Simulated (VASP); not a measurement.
# BaZnPF (P4/nmm) in VASP: notebook

Runs on BaZnPF. Level: r2SCAN. Tasks: single point.

Everything below comes from runs of VASP 6.6.1. Logs are shortened: lines on timing, memory, paths and dates and some standing lists are left out, and cuts for length are marked.

## (1) The cell of the first run

The structure is tetragonal, space group P4/nmm (No. 129). Conventional cell: a = 4.142 Å, b = 4.142 Å, c = 9.494 Å, α = 90.00°, β = 90.00°, γ = 90.00°. Within 3.5 Å of Ba (site symmetry 4mm) lie 4 F at 2.62 Å and 4 P at 3.41 Å. Within 3.3 Å of Zn (site symmetry -4m2) lie 4 P at 2.50 Å and 4 Zn at 2.93 Å. P (site symmetry 4mm) has 4 Zn at 2.50 Å and 4 Ba at 3.41 Å within 3.5 Å. F (site symmetry -4m2) has 4 Ba at 2.62 Å and 4 F at 2.93 Å within 3.5 Å.

## (2) Single point, r2SCAN

POSCAR reads:

```
BaZnPF
1.0
    4.1424865363      0.0000000000      0.0000000000
    0.0000000000      4.1424865363      0.0000000000
    0.0000000000      0.0000000000      9.4942726478
Ba Zn P F
2 2 2 2
Direct
    0.5000000000      0.0000000000      0.3311884526
    0.0000000000      0.5000000000      0.6688115474
    0.5000000000      0.5000000000      0.0000000000
    0.0000000000      0.0000000000      0.0000000000
    0.0000000000      0.5000000000      0.1469471153
    0.5000000000      0.0000000000      0.8530528847
    0.5000000000      0.5000000000      0.5000000000
    0.0000000000      0.0000000000      0.5000000000
```

INCAR.step1 reads:

```
SYSTEM = BaZnPF
PREC = Accurate
ENCUT = 520
ISMEAR = -1
SIGMA = 0.02
LREAL = .FALSE.
LASPH = .TRUE.
NELM = 80
NBANDS = 44
GGA = PE
ALGO = Normal
EDIFF = 1E-4
LWAVE = .TRUE.
LCHARG = .FALSE.
```

INCAR.step2 reads:

```
SYSTEM = BaZnPF
PREC = Accurate
ENCUT = 520
EDIFF = 1E-6
ISMEAR = -1
SIGMA = 0.02
LREAL = .FALSE.
LASPH = .TRUE.
NELM = 80
ALGO = Normal
ISIF = 2
LWAVE = .FALSE.
LCHARG = .FALSE.
METAGGA = R2SCAN
LMIXTAU = .TRUE.
NBANDS = 44
ISTART = 1
```

KPOINTS reads:

```
Automatic mesh
0
G
  6 6 4
  0 0 0
```

Potentials or basis: VASP PAW PBE potentials, release 64 (Ba_sv, Zn, P, F).

The run is started by

```sh
$ cat potpaw_PBE.64/Ba_sv/POTCAR potpaw_PBE.64/Zn/POTCAR potpaw_PBE.64/P/POTCAR potpaw_PBE.64/F/POTCAR > POTCAR
$ cp INCAR.step1 INCAR
$ mpirun -np 1 vasp_std > vasp.out
$ cp INCAR.step2 INCAR
$ mpirun -np 1 vasp_std > vasp.out
```

OUTCAR:

```text
SYSTEM = BaZnPF
   PREC = Accurate
   ENCUT = 520
   EDIFF = 1E-6
   ISMEAR = -1
   LREAL = .FALSE.
   LASPH = .TRUE.
   NELM = 80
   ISIF = 2
   METAGGA = R2SCAN
   ISTART = 1

 ion  position               nearest neighbor table
   1  0.500  0.000  0.331-   7 2.62   8 2.62   7 2.62   8 2.62   5 3.41   5 3.41   5 3.41   5 3.41
                             4 3.77   3 3.77   4 3.77   3 3.77   2 4.34   2 4.34   2 4.34   2 4.34
   2  0.000  0.500  0.669-   7 2.62   8 2.62   8 2.62   7 2.62   6 3.41   6 3.41   6 3.41   6 3.41
                             3 3.77   4 3.77   4 3.77   3 3.77   1 4.34   1 4.34   1 4.34   1 4.34
   3  0.500  0.500  0.000-   5 2.50   6 2.50   6 2.50   5 2.50   4 2.93   4 2.93   4 2.93   4 2.93
                             2 3.77   1 3.77   2 3.77   1 3.77
   4  0.000  0.000  0.000-   5 2.50   6 2.50   5 2.50   6 2.50   3 2.93   3 2.93   3 2.93   3 2.93
                             1 3.77   2 3.77   2 3.77   1 3.77
   5  0.000  0.500  0.147-   3 2.50   4 2.50   4 2.50   3 2.50   1 3.41   1 3.41   1 3.41   1 3.41

   6  0.500  0.000  0.853-   3 2.50   4 2.50   3 2.50   4 2.50   2 3.41   2 3.41   2 3.41   2 3.41

   7  0.500  0.500  0.500-   1 2.62   2 2.62   1 2.62   2 2.62
   8  0.000  0.000  0.500-   1 2.62   2 2.62   2 2.62   1 2.62

  LATTYP: Found a simple tetragonal cell.
 ALAT       =     4.1424865363
 C/A-ratio  =     2.2919260122

  Lattice vectors:

 A1 = (   4.1424865363,   0.0000000000,   0.0000000000)
 A2 = (   0.0000000000,   4.1424865363,   0.0000000000)
 A3 = (   0.0000000000,   0.0000000000,   9.4942726478)

Analysis of symmetry for initial positions (statically):
=====================================================================
 Subroutine PRICEL returns:
 Original cell was already a primitive cell.

 Routine SETGRP: Setting up the symmetry group for a
 simple tetragonal supercell.

 Subroutine GETGRP returns: Found 16 space group operations
 (whereof  8 operations were pure point group operations)
 out of a pool of 16 trial point group operations.

The static configuration has the point symmetry D_2d.
 The point group associated with its full space group is D_4h.

Analysis of symmetry for dynamics (positions and initial velocities):
=====================================================================
 Subroutine PRICEL returns:
 Original cell was already a primitive cell.

 Routine SETGRP: Setting up the symmetry group for a
 simple tetragonal supercell.

 Subroutine GETGRP returns: Found 16 space group operations
 (whereof  8 operations were pure point group operations)
 out of a pool of 16 trial point group operations.

The dynamic configuration has the point symmetry D_2d.
 The point group associated with its full space group is D_4h.

 Subroutine INISYM returns: Found 16 space group operations
 (whereof  8 operations are pure point group operations),
 and found     1 'primitive' translations

----------------------------------------------------------------------------------------

                                     Primitive cell

  volume of cell :     162.9236

  direct lattice vectors                    reciprocal lattice vectors
     4.142486536  0.000000000  0.000000000     0.241400905  0.000000000  0.000000000
     0.000000000  4.142486536  0.000000000     0.000000000  0.241400905  0.000000000
     0.000000000  0.000000000  9.494272648     0.000000000  0.000000000  0.105326657

  length of vectors
     4.142486536  4.142486536  9.494272648     0.241400905  0.241400905  0.105326657

  position of ions in fractional coordinates (direct lattice)
     0.500000000  0.000000000  0.331188453
     0.000000000  0.500000000  0.668811547
     0.500000000  0.500000000  0.000000000
     0.000000000  0.000000000  0.000000000
     0.000000000  0.500000000  0.146947115
     0.500000000  0.000000000  0.853052885
     0.500000000  0.500000000  0.500000000
     0.000000000  0.000000000  0.500000000

  ion indices of the primitive-cell ions
   primitive index   ion index
                 1           1
                 2           2
                 3           3
                 4           4
                 5           5
                 6           6
                 7           7
                 8           8

----------------------------------------------------------------------------------------

 KPOINTS: Automatic mesh

Automatic generation of k-mesh.
 Grid dimensions read from file:
 generate k-points for:    6    6    4

 Generating k-lattice:

  Cartesian coordinates                     Fractional coordinates (reciprocal lattice)
     0.040233484  0.000000000  0.000000000     0.166666667  0.000000000  0.000000000
     0.000000000  0.040233484  0.000000000     0.000000000  0.166666667  0.000000000
     0.000000000  0.000000000  0.026331664     0.000000000  0.000000000  0.250000000

  Length of vectors
     0.040233484  0.040233484  0.026331664

  Shift w.r.t. Gamma in fractional coordinates (k-lattice)
     0.000000000  0.000000000  0.000000000

 Subroutine IBZKPT returns following result:
 ===========================================

 Found     30 irreducible k-points:

 Following reciprocal coordinates:
            Coordinates               Weight
  0.000000  0.000000  0.000000      1.000000
  0.166667  0.000000  0.000000      4.000000
  0.333333  0.000000  0.000000      4.000000
  0.500000  0.000000  0.000000      2.000000
  0.166667  0.166667  0.000000      4.000000
  0.333333  0.166667  0.000000      8.000000
[... 16 lines left out ...]
  0.333333  0.000000  0.500000      4.000000
  0.500000  0.000000  0.500000      2.000000
 [... further k-points ...]
   k-points           NKPTS =     30   k-points in BZ     NKDIM =     30   number of bands    NBANDS=     44
   number of dos      NEDOS =    301   number of ions     NIONS =      8
   total plane-waves  NPLWV =  73728
   dimension x,y,z NGX =    32 NGY =   32 NGZ =   72
   dimension x,y,z NGXF=    64 NGYF=   64 NGZF=  144
   ions per type =               2   2   2   2
   NGX,Y,Z   is equivalent  to a cutoff of  12.84, 12.84, 12.61 a.u.
   NGXF,Y,Z  is equivalent  to a cutoff of  25.68, 25.68, 25.21 a.u.
 SYSTEM =  BaZnPF
   PREC   = accura    normal or accurate (medium, high low for compatibility)
   ISTART =      1    job   : 0-new  1-cont  2-samecut
   ICHARG =      0    charge: 1-file 2-atom 10-const
   ISPIN  =      1    spin polarized calculation?
   LNONCOLLINEAR =      F non collinear calculations
   LSORBIT =      F    spin-orbit coupling
   LASPH  =      T    aspherical Exc in radial PAW
   ENCUT  =  520.0 eV  38.22 Ry    6.18 a.u.   7.70  7.70 17.65*2*pi/ulx,y,z
   NELM   =     80;   NELMIN=  2; NELMDL=  0     # of ELM steps
   EDIFF  = 0.1E-05   stopping-criterion for ELM
   LREAL  =      F    real-space projection
   EDIFFG = 0.1E-04   stopping-criterion for IOM
   NSW    =      0    number of steps for IOM
   IBRION =     -1    ionic relax: 0-MD 1-quasi-New 2-CG
   NFREE  =      0    steps in history (QN), initial steepest desc. (CG)
   ISIF   =      2    stress and relaxation
   ISYM   =      2    0-nonsym 1-usesym 2-fastsym
   POTIM  = 0.5000    time-step for ionic-motion
   TEBEG  =    0.0;   TEEND  =   0.0 temperature during run
   PSTRESS=    0.0 pullay stress
   NELECT =      68.0000    total number of electrons
   NUPDOWN=      -1.0000    fix difference up-down
   EMIN   =  10.00;   EMAX   =-10.00  energy-range for DOS
   EFERMI =   0.00;   METHOD = LEGACY
   ISMEAR =    -1;   SIGMA  =   0.02  broadening in eV -4-tet -1-fermi 0-gaus
   EFERMI_NEDOS =   21; number of points for ismear=-14 and -15
   IALGO  =     38    algorithm
   IMIX   =      4    mixing-type and parameters
     AMIX     =   0.40;   BMIX     =  1.00
     AMIX_MAG =   1.60;   BMIX_MAG =  1.00
  volume/ion in A,a.u.               =      20.37       137.43
  Fermi-wavevector in a.u.,A,eV,Ry     =   1.223441  2.311969 20.365320  1.496809
  Thomas-Fermi vector in A             =   2.358552
   LORBIT       =      0    0 simple, 1 ext, 2 COOP (PROOUT), +10 PAW based schemes
   METAGGA = R2SCAN    functional components
   LHFCALC =     F    Hartree Fock is set to
   AEXX    =    0.0000 exact exchange contribution
   IVDW    =     0    specifies the selected vdW correction
   LEPSILON=     F    determine dielectric tensor
   LRPA    =     F    only Hartree local field effects (RPA)
 non-spin polarized calculation
  energy-cutoff  :      520.00
  volume of cell :      162.92
 maximum number of plane-waves:      4436
 NGX is ok and might be reduce to    32

 number of electron      67.9999960 magnetization

 Free energy of the ion-electron system (eV)
  ---------------------------------------------------
  ext. energy  EPLUGINS =         0.00000000
  ---------------------------------------------------
  free energy    TOTEN  =      -111.42542738 eV

  energy without entropy =     -111.42542738  energy(sigma->0) =     -111.42542738

 E-fermi :   3.5248     XC(G=0): -10.3060

 val. band max:        3.1356319866   @ k =   0.0000   0.0000   0.0000
 cond. band min:       3.8726183088   @ k =   0.0000   0.0000   0.0000
 fundamental gap:      0.7369863222
 Fermi energy:         3.5248365806

 k-point     1 :       0.0000    0.0000    0.0000
  band No.  band energies     occupation
      1     -25.1956      2.00000
      2     -24.9405      2.00000
      3     -21.8219      2.00000
      4     -21.7551      2.00000
      5      -9.8741      2.00000
      6      -9.8620      2.00000
[... 36 lines left out ...]
     43       8.8207      0.00000
     44       8.9294      0.00000

 k-point     2 :       0.1667    0.0000    0.0000
  band No.  band energies     occupation
      1     -25.1579      2.00000
      2     -24.9344      2.00000
      3     -21.8387      2.00000
      4     -21.7846      2.00000
      5      -9.9892      2.00000
      6      -9.9597      2.00000
[... 1026 lines left out ...]
 k-point    24 :       0.5000    0.0000    0.5000
  band No.  band energies     occupation
      1     -24.9782      2.00000
      2     -24.9782      2.00000
      3     -21.8835      2.00000
      4     -21.8835      2.00000
      5     -10.1388      2.00000
      6     -10.1388      2.00000
[... 36 lines left out ...]
     43       8.9507      0.00000
     44       8.9507      0.00000

 [... further k-points ...]

------------------------ aborting loop because EDIFF is reached ----------------------------------------

  FORCE on cell =-STRESS in cart. coord.  units (eV):
  Direction    XX          YY          ZZ          XY          YZ          ZX
  --------------------------------------------------------------------------------------
  -------------------------------------------------------------------------------------
  Total        0.6994718      0.6994718      0.7348812      0.0000000      0.0000000      0.0000000
  in kB        6.8785493      6.8785493      7.2267633      0.0000000      0.0000000      0.0000000
  external PRESSURE =       6.9946206 kB  Pullay stress =       0.0000000 kB

 VOLUME and BASIS-vectors are now :
 -----------------------------------------------------------------------------
  energy-cutoff  :      520.00
  volume of cell :      162.92
      direct lattice vectors                 reciprocal lattice vectors
     4.142486536  0.000000000  0.000000000     0.241400905  0.000000000  0.000000000
     0.000000000  4.142486536  0.000000000     0.000000000  0.241400905  0.000000000
     0.000000000  0.000000000  9.494272648     0.000000000  0.000000000  0.105326657

 POSITION                                       TOTAL-FORCE (eV/Angst)
 -----------------------------------------------------------------------------------
      2.07124      0.00000      3.14439        -0.000000      0.000000     -0.128751
      0.00000      2.07124      6.34988        -0.000000     -0.000000      0.128751
      2.07124      2.07124      0.00000         0.000000      0.000000      0.000000
      0.00000      0.00000      0.00000        -0.000000     -0.000000      0.000000
      0.00000      2.07124      1.39516        -0.000000      0.000000     -0.042711
      2.07124      0.00000      8.09912        -0.000000      0.000000      0.042711
      2.07124      2.07124      4.74714         0.000000     -0.000000      0.000000
      0.00000      0.00000      4.74714        -0.000000      0.000000      0.000000
 -----------------------------------------------------------------------------------
    total drift:                                0.000000     -0.000000     -0.000000

  FREE ENERGIE OF THE ION-ELECTRON SYSTEM (eV)
  ---------------------------------------------------
  free  energy   TOTEN  =      -111.4254273775 eV

  energy  without entropy=     -111.4254273771  energy(sigma->0) =     -111.42542738
```

It took 8.1 min on 1 thread of AMD EPYC 7R13, shared host; peak memory 0.43 GiB.

What came out:

| Quantity | Value |
| --- | --- |
| Free energy | -111.4254 eV |
| Pressure | 0.7 GPa |
| Largest force | 0.129 eV/Å |
| Band gap on the k mesh | 0.74 eV |

Forces in eV/Å, atoms in the order of the input:
```
Ba   0.000  0.000 -0.129
Ba   0.000  0.000  0.129
Zn   0.000  0.000  0.000
Zn   0.000  0.000  0.000
P    0.000  0.000 -0.043
P    0.000  0.000  0.043
F    0.000  0.000  0.000
F    0.000  0.000  0.000
```

Levels at points of the mesh, in eV from the valence-band top:
```tsv
k point	band 30	band 31	band 32	band 33	band 34	band 35	band 36	band 37	band 38	band 39
(0.00, 0.00, 0.00)	-2.32	-2.32	-0.55	0.00	0.00	0.74	1.87	2.69	3.00	4.06
(0.50, 0.00, 0.00)	-4.49	-1.02	-1.02	-0.96	-0.96	2.42	2.42	3.34	3.34	4.25
(0.50, 0.50, 0.00)	-4.67	-2.57	-2.57	-2.45	-2.45	2.87	2.87	3.57	3.57	5.78
(0.00, 0.00, 0.50)	-2.33	-2.33	-0.79	0.00	0.00	0.86	2.03	2.18	3.56	4.01
(0.50, 0.00, 0.50)	-4.42	-1.00	-1.00	-0.96	-0.96	2.53	2.53	3.31	3.31	4.15
(0.50, 0.50, 0.50)	-4.56	-2.51	-2.51	-2.50	-2.50	3.03	3.03	3.66	3.66	5.11
```

Caveat: semilocal functionals underestimate gaps, and a narrow one can read as zero; the PAW data sets were made with another functional, which shifts forces and pressure a little; spin-orbit coupling is left out, which moves the levels of the heavy elements. A k mesh can miss the band edges.

(Part 1 of 2 ends here.)
